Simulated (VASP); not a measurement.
# KBr3 (P4/mmm) in VASP: single point with PBE

Aim: the single point of KBr3 with PBE.

All numbers are computed with VASP 6.6.1; they aren't measurements. Logs are shortened: lines on timing, memory, paths and dates and some standing lists are left out, and cuts for length are marked.

**1. The cell of the first run**

It takes space group P4/mmm (No. 123, tetragonal). The conventional cell has a = 5.169 Å, b = 5.169 Å, c = 5.230 Å, α = 90.00°, β = 90.00°, γ = 90.00°. K (site symmetry 4/mmm) has 12 Br at 3.65 to 3.68 Å within 4.8 Å. Br (site symmetry 4/mmm) has 4 K at 3.65 Å and 8 Br at 3.68 Å within 4.8 Å. Br (site symmetry mmm) has 8 Br at 3.65 to 3.68 Å and 4 K at 3.68 Å within 4.8 Å.

The cell was generated, and may not be a known phase.

**2. Single point, PBE**

Contents of INCAR:

```
SYSTEM = KBr3
PREC = Accurate ; ENCUT = 520
EDIFF = 1E-6 ; ISMEAR = 0
SIGMA = 0.1 ; LREAL = .FALSE.
LASPH = .TRUE. ; NELM = 100
ALGO = Normal ; ISIF = 2
LWAVE = .FALSE. ; LCHARG = .FALSE.
GGA = PE ; NBANDS = 23
```

Contents of KPOINTS:

```
regular mesh
0
G
  4 4 4
  0 0 0
```

Contents of POSCAR:

```
KBr3
1.0
    5.1688131100      0.0000000000      0.0000000000
    0.0000000000      5.1688131100      0.0000000000
    0.0000000000      0.0000000000      5.2302350800
K Br
1 3
Direct
    0.0000000000      0.0000000000      0.0000000000
    0.5000000000      0.5000000000      0.0000000000
    0.0000000000      0.5000000000      0.5000000000
    0.5000000000      0.0000000000      0.5000000000
```

Potentials or basis: VASP PAW PBE potentials, release 64 (K_sv, Br).

Command:

```console
$ cat potpaw_PBE.64/K_sv/POTCAR potpaw_PBE.64/Br/POTCAR > POTCAR
$ mpirun -np 1 vasp_std > vasp.out
```

OUTCAR:

```text
SYSTEM = KBr3
   PREC = Accurate
   ENCUT = 520
   EDIFF = 1E-6
   ISMEAR = 0
   LREAL = .FALSE.
   LASPH = .TRUE.
   NELM = 100
   ISIF = 2
   GGA = PE

 ion  position               nearest neighbor table
   1  0.000  0.000  0.000-
   2  0.500  0.500  0.000-
   3  0.000  0.500  0.500-
   4  0.500  0.000  0.500-

  LATTYP: Found a simple tetragonal cell.
 ALAT       =     5.1688131100
 C/A-ratio  =     1.0118831865

  Lattice vectors:

 A1 = (   5.1688131100,   0.0000000000,   0.0000000000)
 A2 = (   0.0000000000,   5.1688131100,   0.0000000000)
 A3 = (   0.0000000000,   0.0000000000,   5.2302350800)

Analysis of symmetry for initial positions (statically):
=====================================================================
 Subroutine PRICEL returns:
 Original cell was already a primitive cell.

 Routine SETGRP: Setting up the symmetry group for a
 simple tetragonal supercell.

 Subroutine GETGRP returns: Found 16 space group operations
 (whereof 16 operations were pure point group operations)
 out of a pool of 16 trial point group operations.

The static configuration has the point symmetry D_4h.

Analysis of symmetry for dynamics (positions and initial velocities):
=====================================================================
 Subroutine PRICEL returns:
 Original cell was already a primitive cell.

 Routine SETGRP: Setting up the symmetry group for a
 simple tetragonal supercell.

 Subroutine GETGRP returns: Found 16 space group operations
 (whereof 16 operations were pure point group operations)
 out of a pool of 16 trial point group operations.

The dynamic configuration has the point symmetry D_4h.

 Subroutine INISYM returns: Found 16 space group operations
 (whereof 16 operations are pure point group operations),
 and found     1 'primitive' translations

----------------------------------------------------------------------------------------

                                     Primitive cell

  volume of cell :     139.7343

  direct lattice vectors                    reciprocal lattice vectors
     5.168813110  0.000000000  0.000000000     0.193468013  0.000000000  0.000000000
     0.000000000  5.168813110  0.000000000     0.000000000  0.193468013  0.000000000
     0.000000000  0.000000000  5.230235080     0.000000000  0.000000000  0.191195995

  length of vectors
     5.168813110  5.168813110  5.230235080     0.193468013  0.193468013  0.191195995

  position of ions in fractional coordinates (direct lattice)
     0.000000000  0.000000000  0.000000000
     0.500000000  0.500000000  0.000000000
     0.000000000  0.500000000  0.500000000
     0.500000000  0.000000000  0.500000000

  ion indices of the primitive-cell ions
   primitive index   ion index
                 1           1
                 2           2
                 3           3
                 4           4

----------------------------------------------------------------------------------------

 KPOINTS: regular mesh

Automatic generation of k-mesh.
 Grid dimensions read from file:
 generate k-points for:    4    4    4

 Generating k-lattice:

  Cartesian coordinates                     Fractional coordinates (reciprocal lattice)
     0.048367003  0.000000000  0.000000000     0.250000000  0.000000000  0.000000000
     0.000000000  0.048367003  0.000000000     0.000000000  0.250000000  0.000000000
     0.000000000  0.000000000  0.047798999     0.000000000  0.000000000  0.250000000

  Length of vectors
     0.048367003  0.048367003  0.047798999

  Shift w.r.t. Gamma in fractional coordinates (k-lattice)
     0.000000000  0.000000000  0.000000000

 Subroutine IBZKPT returns following result:
 ===========================================

 Found     18 irreducible k-points:

 Following reciprocal coordinates:
            Coordinates               Weight
  0.000000  0.000000  0.000000      1.000000
  0.250000  0.000000  0.000000      4.000000
  0.500000  0.000000  0.000000      2.000000
  0.250000  0.250000  0.000000      4.000000
  0.500000  0.250000  0.000000      4.000000
  0.500000  0.500000  0.000000      1.000000
[... 10 lines left out ...]
  0.500000  0.250000  0.500000      4.000000
  0.500000  0.500000  0.500000      1.000000
   k-points           NKPTS =     18   k-points in BZ     NKDIM =     18   number of bands    NBANDS=     23
   number of dos      NEDOS =    301   number of ions     NIONS =      4
   total plane-waves  NPLWV =  64000
   dimension x,y,z NGX =    40 NGY =   40 NGZ =   40
   dimension x,y,z NGXF=    80 NGYF=   80 NGZF=   80
   ions per type =               1   3
   NGX,Y,Z   is equivalent  to a cutoff of  12.87, 12.87, 12.71 a.u.
   NGXF,Y,Z  is equivalent  to a cutoff of  25.73, 25.73, 25.43 a.u.
 SYSTEM =  KBr3
   PREC   = accura    normal or accurate (medium, high low for compatibility)
   ISTART =      0    job   : 0-new  1-cont  2-samecut
   ICHARG =      2    charge: 1-file 2-atom 10-const
   ISPIN  =      1    spin polarized calculation?
   LNONCOLLINEAR =      F non collinear calculations
   LSORBIT =      F    spin-orbit coupling
   LASPH  =      T    aspherical Exc in radial PAW
   ENCUT  =  520.0 eV  38.22 Ry    6.18 a.u.   9.61  9.61  9.72*2*pi/ulx,y,z
   NELM   =    100;   NELMIN=  2; NELMDL= -5     # of ELM steps
   EDIFF  = 0.1E-05   stopping-criterion for ELM
   LREAL  =      F    real-space projection
   EDIFFG = 0.1E-04   stopping-criterion for IOM
   NSW    =      0    number of steps for IOM
   IBRION =     -1    ionic relax: 0-MD 1-quasi-New 2-CG
   NFREE  =      0    steps in history (QN), initial steepest desc. (CG)
   ISIF   =      2    stress and relaxation
   ISYM   =      2    0-nonsym 1-usesym 2-fastsym
   POTIM  = 0.5000    time-step for ionic-motion
   TEBEG  =    0.0;   TEEND  =   0.0 temperature during run
   PSTRESS=    0.0 pullay stress
   NELECT =      30.0000    total number of electrons
   NUPDOWN=      -1.0000    fix difference up-down
   EMIN   =  10.00;   EMAX   =-10.00  energy-range for DOS
   EFERMI =   0.00;   METHOD = LEGACY
   ISMEAR =     0;   SIGMA  =   0.10  broadening in eV -4-tet -1-fermi 0-gaus
   EFERMI_NEDOS =   21; number of points for ismear=-14 and -15
   IALGO  =     38    algorithm
   IMIX   =      4    mixing-type and parameters
     AMIX     =   0.40;   BMIX     =  1.00
     AMIX_MAG =   1.60;   BMIX_MAG =  1.00
  volume/ion in A,a.u.               =      34.93       235.74
  Fermi-wavevector in a.u.,A,eV,Ry     =   0.980274  1.852450 13.074352  0.960938
  Thomas-Fermi vector in A             =   2.111192
   LORBIT       =      0    0 simple, 1 ext, 2 COOP (PROOUT), +10 PAW based schemes
   GGA     = PE    functional components
   LHFCALC =     F    Hartree Fock is set to
   AEXX    =    0.0000 exact exchange contribution
   IVDW    =     0    specifies the selected vdW correction
   LEPSILON=     F    determine dielectric tensor
   LRPA    =     F    only Hartree local field effects (RPA)
 non-spin polarized calculation
 Gauss-broadening in eV      SIGMA  =   0.10
  energy-cutoff  :      520.00
  volume of cell :      139.73
 maximum number of plane-waves:      3788
 NGX is ok and might be reduce to    40

 number of electron      30.0000005 magnetization

 Free energy of the ion-electron system (eV)
  ---------------------------------------------------
  ext. energy  EPLUGINS =         0.00000000
  ---------------------------------------------------
  free energy    TOTEN  =        -8.01149387 eV

  energy without entropy =       -7.95820902  energy(sigma->0) =       -7.98485145

 E-fermi :  -0.9258     XC(G=0):  -7.7989

 val. band max:       -0.9402134689   @ k =   0.0000   0.0000   0.2500
 cond. band min:      -0.9202343488   @ k =   0.2500   0.2500   0.5000
 fundamental gap:      0.0199791201
 Fermi energy:        -0.9258336415

 k-point     1 :       0.0000    0.0000    0.0000
  band No.  band energies     occupation
      1     -29.4901      2.00000
      2     -14.5648      2.00000
      3     -13.8590      2.00000
      4     -13.8517      2.00000
      5     -12.9664      2.00000
      6     -12.9645      2.00000
[... 15 lines left out ...]
     22       6.5276      0.00000
     23       6.5738      0.00000

 k-point     2 :       0.2500    0.0000    0.0000
  band No.  band energies     occupation
      1     -29.4899      2.00000
      2     -14.4928      2.00000
      3     -13.9669      2.00000
      4     -13.8492      2.00000
      5     -12.9648      2.00000
      6     -12.9629      2.00000
[... 15 lines left out ...]
     22       7.1205      0.00000
     23       7.1706      0.00000

 k-point     3 :       0.5000    0.0000    0.0000
  band No.  band energies     occupation
      1     -29.4897      2.00000
      2     -14.3768      2.00000
      3     -14.1162      2.00000
      4     -13.8451      2.00000
      5     -12.9633      2.00000
      6     -12.9613      2.00000
[... 15 lines left out ...]
     22       8.4416      0.00000
     23       8.5812      0.00000

 k-point     4 :       0.2500    0.2500    0.0000
  band No.  band energies     occupation
      1     -29.4897      2.00000
      2     -14.4212      2.00000
      3     -14.0027      2.00000
      4     -13.9012      2.00000
      5     -12.9633      2.00000
      6     -12.9475      2.00000
[... 15 lines left out ...]
     22       7.4099      0.00000
     23       7.8282      0.00000

 k-point     5 :       0.5000    0.2500    0.0000
  band No.  band energies     occupation
      1     -29.4895      2.00000
      2     -14.2976      2.00000
      3     -14.1251      2.00000
      4     -13.9165      2.00000
      5     -12.9618      2.00000
      6     -12.9490      2.00000
[... 15 lines left out ...]
     22       8.0795      0.00000
     23       8.4278      0.00000

 k-point     6 :       0.5000    0.5000    0.0000
  band No.  band energies     occupation
      1     -29.4893      2.00000
      2     -14.1338      2.00000
      3     -14.1338      2.00000
      4     -14.0733      2.00000
      5     -12.9604      2.00000
      6     -12.9367      2.00000
[... 15 lines left out ...]
     22       7.7804      0.00000
     23       8.3814      0.00000

 k-point     7 :       0.0000    0.0000    0.2500
  band No.  band energies     occupation
      1     -29.4899      2.00000
      2     -14.4996      2.00000
      3     -13.9534      2.00000
      4     -13.8553      2.00000
      5     -12.9631      2.00000
      6     -12.9631      2.00000
[... 197 lines left out ...]
     22       8.0210      0.00000
     23       8.3817      0.00000

 k-point    15 :       0.5000    0.0000    0.5000
  band No.  band energies     occupation
      1     -29.4894      2.00000
      2     -14.1360      2.00000
      3     -14.1090      2.00000
      4     -14.1051      2.00000
      5     -12.9587      2.00000
      6     -12.9357      2.00000
[... 15 lines left out ...]
     22       7.7342      0.00000
     23       8.4216      0.00000

 k-point    16 :       0.2500    0.2500    0.5000
  band No.  band energies     occupation
      1     -29.4894      2.00000
      2     -14.2567      2.00000
      3     -14.0886      2.00000
      4     -13.9765      2.00000
      5     -12.9700      2.00000
      6     -12.9448      2.00000
[... 15 lines left out ...]
     22       8.1495      0.00000
     23       8.3904      0.00000

 k-point    17 :       0.5000    0.2500    0.5000
  band No.  band energies     occupation
      1     -29.4892      2.00000
      2     -14.1157      2.00000
      3     -14.1018      2.00000
      4     -14.0832      2.00000
      5     -12.9685      2.00000
      6     -12.9565      2.00000
[... 15 lines left out ...]
     22       8.4831      0.00000
     23       8.8728      0.00000

 k-point    18 :       0.5000    0.5000    0.5000
  band No.  band energies     occupation
      1     -29.4890      2.00000
      2     -14.0946      2.00000
      3     -14.0946      2.00000
      4     -14.0603      2.00000
      5     -12.9783      2.00000
      6     -12.9783      2.00000
[... 15 lines left out ...]
     22       8.3016      0.00000
     23       9.6214      0.00000

------------------------ aborting loop because EDIFF is reached ----------------------------------------

  FORCE on cell =-STRESS in cart. coord.  units (eV):
  Direction    XX          YY          ZZ          XY          YZ          ZX
  --------------------------------------------------------------------------------------
  -------------------------------------------------------------------------------------
  Total       -1.3588006     -1.3588006     -1.2448822      0.0000000      0.0000000      0.0000000
  in kB      -15.5798564    -15.5798564    -14.2736808      0.0000000      0.0000000      0.0000000
  external PRESSURE =     -15.1444645 kB  Pullay stress =       0.0000000 kB

 VOLUME and BASIS-vectors are now :
 -----------------------------------------------------------------------------
  energy-cutoff  :      520.00
  volume of cell :      139.73
      direct lattice vectors                 reciprocal lattice vectors
     5.168813110  0.000000000  0.000000000     0.193468013  0.000000000  0.000000000
     0.000000000  5.168813110  0.000000000     0.000000000  0.193468013  0.000000000
     0.000000000  0.000000000  5.230235080     0.000000000  0.000000000  0.191195995

 POSITION                                       TOTAL-FORCE (eV/Angst)
 -----------------------------------------------------------------------------------
      0.00000      0.00000      0.00000         0.000000      0.000000      0.000000
      2.58441      2.58441      0.00000         0.000000      0.000000      0.000000
      0.00000      2.58441      2.61512         0.000000      0.000000      0.000000
      2.58441      0.00000      2.61512         0.000000      0.000000      0.000000
 -----------------------------------------------------------------------------------
    total drift:                                0.000000     -0.000000     -0.000000

  FREE ENERGIE OF THE ION-ELECTRON SYSTEM (eV)
  ---------------------------------------------------
  free  energy   TOTEN  =        -8.0114938710 eV

  energy  without entropy=       -7.9582090236  energy(sigma->0) =       -7.98485145
```

Wall time 33 s (1 thread of Intel Xeon 6975P-C (Granite Rapids), shared host); peak memory 0.25 GiB.

Results:

```yaml
Free_energy: -8.0115 eV
Pressure: -1.5 GPa
Band_gap_on_the_k_mesh: zero (bands 15 and 16 overlap by 0.25 eV)
```

Stress tensor (GPa, compression positive):
```
-1.56  0.00  0.00
 0.00 -1.56  0.00
 0.00  0.00 -1.43
```

Levels at points of the mesh, in eV from the Fermi level:
| k point | band 12 | band 13 | band 14 | band 15 | band 16 | band 17 | band 18 | band 19 |
| --- | --- | --- | --- | --- | --- | --- | --- | --- |
| (0.00, 0.00, 0.00) | -0.71 | -0.71 | 0.12 | 0.12 | 0.13 | 4.64 | 6.27 | 6.30 |
| (0.50, 0.00, 0.00) | -1.09 | -1.09 | -1.00 | -0.15 | -0.13 | 6.69 | 6.83 | 7.91 |
| (0.50, 0.50, 0.00) | -1.14 | -1.14 | -1.03 | 0.10 | 0.14 | 7.45 | 8.29 | 8.47 |
| (0.00, 0.00, 0.50) | -1.06 | -1.06 | -0.98 | -0.12 | -0.12 | 6.69 | 6.76 | 7.82 |
| (0.50, 0.00, 0.50) | -1.13 | -1.11 | -1.05 | 0.07 | 0.11 | 7.46 | 8.27 | 8.50 |
| (0.50, 0.50, 0.50) | 0.10 | 0.10 | 0.12 | 0.12 | 0.16 | 5.69 | 7.31 | 7.31 |
